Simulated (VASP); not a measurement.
# Al16Zn8BO32 (a cell with a defect) in VASP: single point with PBEsol

Aim: the single point of Al16Zn8BO32 (a cell with a defect) with PBEsol.

Program: VASP 6.6.1. These are calculated values, not measurements. Logs are shortened: lines on timing, memory, paths and dates and some standing lists are left out, and cuts for length are marked.

**1. The cell of the first run**

The cell holds a defect, 57 atoms: a = 8.091 Å, b = 8.091 Å, c = 8.091 Å, α = 90.00°, β = 90.00°, γ = 90.00°.

**2. Single point, PBEsol, collinear spin**

The input, INCAR:

```
SYSTEM = Al16Zn8BO32
ALGO     = Normal         ! electronic algorithm
EDIFF    = 1E-6           ! SCF threshold, eV
ENCUT    = 520            ! plane-wave cutoff, eV
GGA      = PS             ! functional
GGA_COMPAT= .False.      
ISIF     = 2              ! what is computed and relaxed
ISMEAR   = -1             ! smearing method
ISPIN    = 2              ! spin polarisation
ISYM     = 0            
LASPH    = .True.         ! aspherical terms in the spheres
LCHARG   = .False.        ! write CHGCAR
LORBIT   = 11             ! projections on sites
LREAL    = Auto         
LWAVE    = .False.        ! write WAVECAR
MAGMOM   = 0 0 0.077 0 0 0.077 0 0 0 0.077 0 0 0 0 0.077 0 0.077 0.077 0 0 0.077 0 0 0 0 0 0.077 0 0 0 0 0 0 0 0 0 0 0 0 0.077 0 0 0 0 0 0 0 0.077 0 0 0.077 0 0 0 0 0.077 0.077 ! initial moments
NBANDS   = 208            ! bands
NELM     = 200            ! most SCF steps
PREC     = Accurate       ! precision mode
SIGMA    = 0.05           ! smearing width, eV
```

The input, KPOINTS:

```
Automatic mesh
0
Gamma
  1 1 1
  0.25 0.25 0.25
```

The input, POSCAR:

```
Al16Zn8BO32
1.0
    8.0908070000      0.0000000000      0.0000000000
    0.0000000000      8.0908070000      0.0000000000
    0.0000000000      0.0000000000      8.0908070000
Zn Al O B
8 16 32 1
Direct
    0.8704970000      0.3748830000      0.3798760000
    0.3711850000      0.8718620000      0.3736620000
    0.3582500000      0.3457810000      0.9107750000
    0.1268710000      0.1185640000      0.1298590000
    0.8769110000      0.8716250000      0.8724740000
    0.6491980000      0.6426570000      0.1006530000
    0.6300150000      0.1322910000      0.6282780000
    0.1308710000      0.6255300000      0.6270990000
    0.5048600000      0.9954230000      0.0030940000
    0.7582450000      0.2435490000      0.0058660000
    0.7550200000      0.9956310000      0.2552130000
    0.0048330000      0.4975210000      0.0020840000
    0.2499240000      0.7510000000      0.9988500000
    0.0015180000      0.9985820000      0.5035250000
    0.4952490000      0.5048910000      0.4948290000
    0.2492800000      0.2498820000      0.5003350000
    0.2389490000      0.4977470000      0.2499930000
    0.5037910000      0.2337870000      0.2562920000
    0.7505700000      0.7483830000      0.5028790000
    0.2506650000      0.0028550000      0.7513260000
    0.7661760000      0.4919680000      0.7544030000
    0.0012910000      0.7493620000      0.2525300000
    0.0062220000      0.2453220000      0.7532470000
    0.4974360000      0.7656610000      0.7439850000
    0.5188490000      0.0041940000      0.2410950000
    0.7435780000      0.2268360000      0.2413280000
    0.5222590000      0.2206330000      0.0240400000
    0.7419870000      0.0061860000      0.0180590000
    0.0100370000      0.5125600000      0.2386510000
    0.2320810000      0.7373320000      0.2345370000
    0.0141400000      0.7349180000      0.0143670000
    0.2326300000      0.5148480000      0.0139750000
    0.0163720000      0.0112960000      0.7383270000
    0.2375060000      0.2346620000      0.7379000000
    0.0149240000      0.2353650000      0.5159380000
    0.2373320000      0.0147580000      0.5146370000
    0.2665150000      0.2594520000      0.2642260000
    0.4851490000      0.2651140000      0.4884240000
    0.2553740000      0.4844240000      0.4771930000
    0.4412570000      0.5452870000      0.7122210000
    0.7301480000      0.7267680000      0.7421540000
    0.5181730000      0.7469730000      0.5116970000
    0.7316710000      0.5113230000      0.5252370000
    0.7704240000      0.7640660000      0.2665710000
    0.9896610000      0.9836230000      0.2689260000
    0.9858270000      0.7609610000      0.4904480000
    0.7665680000      0.9845360000      0.4918430000
    0.7796570000      0.2521210000      0.7708750000
    0.9950800000      0.4829510000      0.7643530000
    0.9953550000      0.2604270000      0.9903930000
    0.7804830000      0.4802690000      0.9893370000
    0.2585670000      0.7752380000      0.7635330000
    0.4882920000      0.9934650000      0.7646930000
    0.4866350000      0.7661740000      0.9783960000
    0.2679450000      0.9867130000      0.9889560000
    0.5510220000      0.4316470000      0.7919930000
    0.5049910000      0.4996890000      0.2356680000
```

Potentials or basis: VASP PAW PBE potentials, release 64 (Zn, Al, O, B).

Launch:

```bash
> cat potpaw_PBE.64/Zn/POTCAR potpaw_PBE.64/Al/POTCAR potpaw_PBE.64/O/POTCAR potpaw_PBE.64/B/POTCAR > POTCAR
> mpirun -np 1 vasp_std > vasp.out
```

OUTCAR:

```text
SYSTEM = Al16Zn8BO32
   EDIFF = 1E-6
   ENCUT = 520
   GGA = PS
   ISIF = 2
   ISMEAR = -1
   ISPIN = 2
   ISYM = 0
   LASPH = .True.
   LORBIT = 11
   LREAL = Auto
   NELM = 200
   PREC = Accurate

 ion  position               nearest neighbor table
   1  0.870  0.375  0.380-  26 1.94  29 1.95  35 1.96  43 1.97
   2  0.371  0.872  0.374-  42 1.92  30 1.93  25 1.93  36 1.95
   3  0.358  0.346  0.911-  32 1.90  27 1.90  34 1.93  56 1.96  40 2.37  17 3.16   9 3.16  18 3.17
                            20 3.18  12 3.20
   4  0.127  0.119  0.130-  45 1.92  50 1.93  55 1.93  37 1.94
   5  0.877  0.872  0.872-  33 1.93  28 1.94  31 1.94  41 1.97
   6  0.649  0.643  0.101-  51 1.91  54 1.93  44 1.93  57 1.97   9 3.18  21 3.20
   7  0.630  0.132  0.628-  48 1.93  53 1.95  38 1.95  47 1.97
   8  0.131  0.626  0.627-  52 1.94  49 1.94  39 1.95  46 1.95
   9  0.505  0.995  0.003-  27 1.84  54 1.87  55 1.92  28 1.92  25 1.93  53 1.93  24 2.80  18 2.81
                            13 2.86  10 2.87  11 2.87  20 2.90   3 3.16   6 3.18
  10  0.758  0.244  0.006-  48 1.91  26 1.91  27 1.92  50 1.93  28 1.93  51 1.93  11 2.85  21 2.86
                            23 2.86  12 2.86   9 2.87  18 2.89
  11  0.755  0.996  0.255-  26 1.88  44 1.88  45 1.90  25 1.92  47 1.92  28 1.92  18 2.80  22 2.82
                            14 2.83  19 2.83  10 2.85   9 2.87
  12  0.005  0.498  0.002-  51 1.82  32 1.85  29 1.92  50 1.92  31 1.92  49 1.93  17 2.76  21 2.78
                            13 2.85  10 2.86  23 2.87  22 2.87   3 3.20
  13  0.250  0.751  0.999-  55 1.91  52 1.92  30 1.92  31 1.92  32 1.92  54 1.93  12 2.85  20 2.86
                             9 2.86  22 2.87  24 2.88  17 2.89
  14  0.002  0.999  0.504-  45 1.90  33 1.91  47 1.91  36 1.91  35 1.92  46 1.93  11 2.83  23 2.84
                            20 2.84  16 2.86  22 2.86  19 2.87
  15  0.495  0.505  0.495-  40 1.84  43 1.93  38 1.94  39 1.95  42 1.97  57 2.10  56 2.52  19 2.86
                            16 2.87  17 2.87  24 2.92  18 2.92  21 3.04
  16  0.249  0.250  0.500-  35 1.90  39 1.91  36 1.91  38 1.91  37 1.92  34 1.93  23 2.84  20 2.85
                            17 2.85  14 2.86  18 2.86  15 2.87
  17  0.239  0.498  0.250-  39 1.85  29 1.86  32 1.92  30 1.94  37 1.94  57 2.16  12 2.76  22 2.80
                            16 2.85  15 2.87  13 2.89  18 3.03   3 3.16
  18  0.504  0.234  0.256-  25 1.87  27 1.89  38 1.90  37 1.93  26 1.94  57 2.16  11 2.80   9 2.81
[... 44 lines left out ...]
  56  0.551  0.432  0.792-  40 1.43  21 1.83   3 1.96  15 2.52
  57  0.505  0.500  0.236-   6 1.97  15 2.10  17 2.16  18 2.16

IMPORTANT INFORMATION: All symmetrisations will be switched off!
NOSYMM: (Re-)initialisation of all symmetry stuff for point group C_1.

----------------------------------------------------------------------------------------

                                     Primitive cell

  volume of cell :     529.6336

  direct lattice vectors                    reciprocal lattice vectors
     8.090807000  0.000000000  0.000000000     0.123597065  0.000000000  0.000000000
     0.000000000  8.090807000  0.000000000     0.000000000  0.123597065  0.000000000
     0.000000000  0.000000000  8.090807000     0.000000000  0.000000000  0.123597065

  length of vectors
     8.090807000  8.090807000  8.090807000     0.123597065  0.123597065  0.123597065

  position of ions in fractional coordinates (direct lattice)
     0.870497000  0.374883000  0.379876000
     0.371185000  0.871862000  0.373662000
     0.358250000  0.345781000  0.910775000
     0.126871000  0.118564000  0.129859000
     0.876911000  0.871625000  0.872474000
     0.649198000  0.642657000  0.100653000
[... 49 lines left out ...]
     0.551022000  0.431647000  0.791993000
     0.504991000  0.499689000  0.235668000

  ion indices of the primitive-cell ions
   primitive index   ion index
                 1           1
                 2           2
                 3           3
                 4           4
                 5           5
                 6           6
[... 49 lines left out ...]
                56          56
                57          57

----------------------------------------------------------------------------------------

 KPOINTS: Automatic mesh

Automatic generation of k-mesh.
 Grid dimensions read from file:
 generate k-points for:    1    1    1

 Generating k-lattice:

  Cartesian coordinates                     Fractional coordinates (reciprocal lattice)
     0.123597065  0.000000000  0.000000000     1.000000000  0.000000000  0.000000000
     0.000000000  0.123597065  0.000000000     0.000000000  1.000000000  0.000000000
[... 48 lines left out ...]
   NELECT =     339.0000    total number of electrons
   NUPDOWN=      -1.0000    fix difference up-down
   EMIN   =  10.00;   EMAX   =-10.00  energy-range for DOS
   EFERMI =   0.00;   METHOD = LEGACY
   ISMEAR =    -1;   SIGMA  =   0.05  broadening in eV -4-tet -1-fermi 0-gaus
   EFERMI_NEDOS =   21; number of points for ismear=-14 and -15
   IALGO  =     38    algorithm
   IMIX   =      4    mixing-type and parameters
     AMIX     =   0.40;   BMIX     =  1.00
     AMIX_MAG =   1.60;   BMIX_MAG =  1.00
  volume/ion in A,a.u.               =       9.29        62.70
  Fermi-wavevector in a.u.,A,eV,Ry     =   1.410857  2.666132 27.082621  1.990516
  Thomas-Fermi vector in A             =   2.532768
   LORBIT       =     11    0 simple, 1 ext, 2 COOP (PROOUT), +10 PAW based schemes
   GGA     = PS    functional components
   LHFCALC =     F    Hartree Fock is set to
   AEXX    =    0.0000 exact exchange contribution
   IVDW    =     0    specifies the selected vdW correction
   LEPSILON=     F    determine dielectric tensor
   LRPA    =     F    only Hartree local field effects (RPA)
 spin polarized calculation
  energy-cutoff  :      520.00
  volume of cell :      529.63
 maximum number of plane-waves:     14300
   NGX = 31   NGY = 31   NGZ = 31

 number of electron     338.9999987 magnetization       2.9992400

 Free energy of the ion-electron system (eV)
  ---------------------------------------------------
  ext. energy  EPLUGINS =         0.00000000
  ---------------------------------------------------
  free energy    TOTEN  =      -389.63154174 eV

  energy without entropy =     -389.63122338  energy(sigma->0) =     -389.63138256

 E-fermi :   6.8126     XC(G=0): -11.7661

 val. band max:        6.4132944838   @ k =  -0.2500   0.2500   0.2500
 cond. band min:       7.1491267919   @ k =  -0.2500  -0.2500   0.2500
 fundamental gap:      0.7358323081
 Fermi energy:         6.8125981525

 spin component 1

 k-point     1 :       0.2500    0.2500    0.2500
  band No.  band energies     occupation
      1     -17.2562      1.00000
      2     -14.5779      1.00000
      3     -14.3254      1.00000
      4     -14.2783      1.00000
      5     -13.9598      1.00000
      6     -13.8062      1.00000
[... 725 lines left out ...]
    180      11.7001      0.00000
    181      12.4262      0.00000
 Fermi energy:         6.8125981525

 spin component 2

 k-point     1 :       0.2500    0.2500    0.2500
  band No.  band energies     occupation
      1     -17.2542      1.00000
      2     -14.5532      1.00000
      3     -14.2980      1.00000
      4     -14.2615      1.00000
      5     -13.9169      1.00000
      6     -13.7796      1.00000
[... 725 lines left out ...]
    180      11.7645      0.00000
    181      12.4931      0.00000
 [bands above 181 left out]

------------------------ aborting loop because EDIFF is reached ----------------------------------------

  FORCE on cell =-STRESS in cart. coord.  units (eV):
  Direction    XX          YY          ZZ          XY          YZ          ZX
  --------------------------------------------------------------------------------------
  -------------------------------------------------------------------------------------
  Total       24.2804229     22.7152067     21.3294689     -5.8311672     -3.3276708      5.7036343
  in kB       73.4499160     68.7150318     64.5230815    -17.6396738    -10.0664284     17.2538784
  external PRESSURE =      68.8960098 kB  Pullay stress =       0.0000000 kB

 VOLUME and BASIS-vectors are now :
 -----------------------------------------------------------------------------
  energy-cutoff  :      520.00
  volume of cell :      529.63
      direct lattice vectors                 reciprocal lattice vectors
     8.090807000  0.000000000  0.000000000     0.123597065  0.000000000  0.000000000
     0.000000000  8.090807000  0.000000000     0.000000000  0.123597065  0.000000000
     0.000000000  0.000000000  8.090807000     0.000000000  0.000000000  0.123597065

 POSITION                                       TOTAL-FORCE (eV/Angst)
 -----------------------------------------------------------------------------------
      7.04302      3.03311      3.07350         0.006601      0.015499      0.011680
      3.00319      7.05407      3.02323        -0.014385      0.009763      0.010696
      2.89853      2.79765      7.36890         0.001568      0.010859      0.004741
      1.02649      0.95928      1.05066        -0.020675     -0.020650      0.006751
      7.09492      7.05215      7.05902         0.001973     -0.003229     -0.003304
      5.25254      5.19961      0.81436        -0.014675      0.006270      0.003620
[... 49 lines left out ...]
      4.45821      3.49237      6.40786         0.185184     -0.085974      0.083907
      4.08578      4.04289      1.90674        -0.031975     -0.012740      0.014060
 -----------------------------------------------------------------------------------
    total drift:                                0.001748     -0.001929     -0.003189

  FREE ENERGIE OF THE ION-ELECTRON SYSTEM (eV)
  ---------------------------------------------------
  free  energy   TOTEN  =      -389.6315417379 eV

  energy  without entropy=     -389.6312233833  energy(sigma->0) =     -389.63138256

 total charge

# of ion       s       p       d       tot
------------------------------------------
    1        0.451   0.511   9.911  10.873
    2        0.464   0.546   9.924  10.933
    3        0.464   0.543   9.940  10.947
    4        0.470   0.554   9.922  10.947
    5        0.461   0.529   9.914  10.904
    6        0.541   0.585   9.872  10.997
[... 49 lines left out ...]
   56        1.583   3.449   0.000   5.032
   57        0.787   1.076   0.000   1.863
--------------------------------------------------
tot         59.151 126.518  79.317 264.987

 magnetization (x)

# of ion       s       p       d       tot
------------------------------------------
    1       -0.001  -0.001   0.001   0.000
    2       -0.001  -0.001   0.001  -0.000
    3       -0.001  -0.001   0.002   0.001
    4        0.002   0.002   0.002   0.006
    5        0.000   0.000   0.000   0.001
    6        0.040   0.093   0.074   0.207
[... 49 lines left out ...]
   56        0.000   0.002   0.000   0.002
   57        0.049   0.891   0.000   0.940
--------------------------------------------------
tot          0.202   1.540   0.085   1.826
```

Wall time 73 min (1 thread of Intel Xeon 8259CL, shared host); peak memory 1 GiB.

Results:

```yaml
Free_energy: -389.6315 eV
Pressure: 6.9 GPa
Largest_force: 0.221 eV/Å
Band_gap_on_the_k_mesh: 0.74 eV
Net_moment: 3.00 μB per cell
Site_moments: Zn +0.00, -0.00, +0.01, +0.21 (each value once); Al +0.00, -0.00, +0.06, +0.04 (each value once); O +0.00, +0.03, +0.04, +0.05, -0.00, +0.01 (each value once); B +0.94 μB
Valence_electrons_inside_the_program's_atomic_spheres: Zn 10.87, 10.93, 10.95, 10.90, 11.00, 10.88 (each value once); Al 0.74, 0.70, 0.73, 0.75, 0.71, 0.72 (each value once); O 5.14, 5.12, 5.16, 5.13, 5.11, 5.08, 5.03 (each value once); B 1.86
```

Forces on the atoms (eV/Å):
```
Zn   0.007  0.015  0.012
Zn  -0.014  0.010  0.011
Zn   0.002  0.011  0.005
Zn  -0.021 -0.021  0.007
Zn   0.002 -0.003 -0.003
Zn  -0.015  0.006  0.004
Zn  -0.027  0.012 -0.005
Zn   0.000 -0.030 -0.003
Al   0.001 -0.032 -0.021
Al  -0.015  0.023 -0.006
Al  -0.024  0.034 -0.018
Al  -0.027 -0.001 -0.023
Al   0.023  0.000 -0.007
Al   0.011  0.003  0.016
Al  -0.016  0.003 -0.012
Al   0.019  0.021 -0.001
Al   0.028  0.003  0.012
Al   0.010  0.017  0.018
Al  -0.006 -0.023  0.021
Al   0.023 -0.001  0.011
Al  -0.004 -0.024  0.011
Al   0.039 -0.016 -0.009
Al  -0.032  0.029 -0.001
Al  -0.018  0.009  0.020
O    0.053 -0.001 -0.049
O   -0.033 -0.030 -0.035
O    0.046 -0.023  0.026
O   -0.042  0.019  0.056
O    0.005  0.020 -0.039
O   -0.022 -0.030 -0.025
O    0.028 -0.037  0.045
O   -0.041  0.044  0.020
O    0.040  0.025 -0.072
O   -0.024 -0.017 -0.030
O    0.026 -0.054  0.027
O   -0.046  0.014  0.023
O    0.015  0.023  0.028
O   -0.034  0.037 -0.036
O    0.052 -0.024 -0.027
O   -0.132  0.130 -0.119
O   -0.018 -0.010 -0.026
O    0.052 -0.050  0.028
O   -0.036  0.024  0.004
O    0.013  0.023  0.029
O   -0.032 -0.040  0.045
O   -0.025  0.061 -0.041
O    0.041 -0.035 -0.033
O    0.042  0.023  0.041
O    0.000 -0.029  0.042
O   -0.026  0.027 -0.027
O    0.007 -0.046  0.001
O    0.020  0.042  0.041
O   -0.037 -0.017  0.024
O   -0.030  0.010 -0.030
O    0.038 -0.024 -0.027
O    0.185 -0.086  0.084
B   -0.032 -0.013  0.014
```

Stress tensor (GPa, compression positive):
```
 7.34 -1.76  1.73
-1.76  6.87 -1.01
 1.73 -1.01  6.45
```

Caveat: the PAW data sets were made with another functional, which shifts forces and pressure a little.
